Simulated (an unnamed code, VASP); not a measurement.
# Two plane-wave programs on NiN2

Contents of INCAR:

```
SYSTEM = NiN2
PREC = Accurate ; ENCUT = 600
EDIFF = 1E-7 ; ISMEAR = 0
SIGMA = 0.1 ; LREAL = .False.
LASPH = .True. ; NELM = 120
ALGO = Normal ; ISIF = 3
LWAVE = .False. ; LCHARG = .False.
GGA = PE ; IBRION = 2
NSW = 100 ; EDIFFG = -0.01
GGA_COMPAT = .False. ; NELMIN = 4
```

KPOINTS

```
regular mesh
0
Gamma
  18 18 18
  0 0 0
```

Contents of POSCAR:

```
NiN2
1.0
    0.0000000000      2.3286430234      2.3286430234
    2.3286430234      0.0000000000      2.3286430234
    2.3286430234      2.3286430234      0.0000000000
Ni N
1 2
Direct
    0.0000000000      0.0000000000      0.0000000000
    0.2500000000      0.2500000000      0.2500000000
    0.7500000000      0.7500000000      0.7500000000
```

Input for the unnamed code:

```yaml
crystal:
  lattice:
    - [0.0, 2.3286430234, 2.3286430234]
    - [2.3286430234, 0.0, 2.3286430234]
    - [2.3286430234, 2.3286430234, 0.0]
  atoms:
    - { symbol: Ni, position: [0.0, 0.0, 0.0] }
    - { symbol: "N", position: [0.25, 0.25, 0.25] }
    - { symbol: "N", position: [0.75, 0.75, 0.75] }
basis:
  ecutwfc: 420
kpoints:
  mp_grid: { grid: [18, 18, 18] }
hamiltonian:
  xc: pbe
scf:
  occupations: { method: gaussian, width: 0.1 }
output:
  forces: true
  stress: true
  eigenvalues: true
relax:
  adjacent_minimum: "off"
  f_tol: 0.01
  max_steps: 80
  cell: { stress_tol: 0.05 }
```

Alike in both runs: task relaxation of cell and atoms; functional PBE; k mesh 18 × 18 × 18; occupations gaussian, width 0.1 eV; no spin polarisation.

|  | VASP | unnamed code |
| --- | --- | --- |
| version | VASP 6.6.1 | unnamed code |
| potentials or method | VASP PAW PBE potentials, release 64 (Ni, N) | scalar-relativistic, plane waves, PAW |
| plane-wave cutoff (eV) | 600 | 420 |
| valence electrons in the cell | 20 | 28 |

|  | VASP | unnamed code | unnamed code less VASP |
| --- | --- | --- | --- |
| gap on the k mesh at the Fermi level, each at its own relaxed structure (eV) | none | none | - |
| relaxed volume (Å³/atom) | 8.43 | 8.43 | +0.001 |
| relaxed length of the cell vector where the two differ most in proportion (Å) | 3.295 | 3.295 | +0.0001 |

A gap of «none» marks a metal or a gap that the smearing closes. VASP's potentials hold 20 valence electrons a cell and the unnamed code's 28, so a difference there can come from the potentials and not from the codes.

Time and hardware:

- unnamed code: 24 s of wall time on 1 thread of an Arm Neoverse V1, started by `dft run input.yaml --threads 1 --pin off --max-ram 2560MiB --backend cpu --events-out ev --progress --plain --runs-dir out`.

Each time is that of a single run on a shared host, so it is rough. The unnamed code's time covers its whole relaxation, of 4 steps. The unnamed code was a development build. These times show the scale of the cost.
